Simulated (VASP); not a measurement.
Runs of VASP 6.6.1 on PbS. The structure is cubic, space group Fm-3m (No. 225). Conventional cell: a = 5.974 Å, b = 5.974 Å, c = 5.974 Å, α = 90.00°, β = 90.00°, γ = 90.00°. Pb (site symmetry m-3m) has 6 S at 2.99 Å within 3.9 Å. S (site symmetry m-3m) has 6 Pb at 2.99 Å within 3.9 Å. 

```csv
task,level,potentials or basis,k mesh,cutoff (eV),grid for exact exchange (PRECFOCK),screening parameter,GW scheme,GW iterations,cutoff of the response function,gap on the mesh (eV),pressure (GPa)
single point,LDA,"VASP PAW LDA potentials, release 64 (Pb_d, S)",4 × 4 × 4,500,-,-,-,-,-,0.28,-3.6
single point,r2SCAN,"VASP PAW PBE potentials, release 64 (Pb_d, S)",4 × 4 × 4,550,-,-,-,-,-,(b),0.1
single point,PBE,"VASP PAW PBE potentials, release 64 (Pb_d, S)",8 × 8 × 8,500,-,-,-,-,-,0.44,0.9
single point,HSE06,"VASP PAW PBE potentials, release 64 (Pb_d, S)",4 × 4 × 4,400,Normal,0.2079 1/Å,-,-,-,(a),-0.1
single point,PBE,"VASP PAW PBE potentials, release 64 (Pb_d, S)",4 × 4 × 4,500,-,-,-,-,-,0.44,0.9
```

Alike in all rows: no spin polarisation; cell as given; smearing gaussian 0.01 eV.

**Question.** Fill in the values left out.

**Answer.** (a) 0.89; (b) 0.70.

Caveats: some runs use coarse meshes; spin-orbit coupling is left out, which moves the levels of the heavy elements; the PAW data sets were made with another functional, which shifts forces and pressure a little (some runs).

A k mesh can miss the band edges, and the runs leave out spin-orbit coupling on Pb.

Wall time of the runs with 2 atoms in the input: LDA single point, 5.1 s; PBE single point (2 runs), 7 to 15 s each; r2SCAN single point, 34 s; HSE06 single point, 8.9 min. They ran on one MPI rank of Intel Xeon 6975P-C. Launch command: `mpirun -np 1 vasp_std > vasp.out`. The times give a sense of scale, and aren't a controlled comparison. The hosts were shared with other jobs.
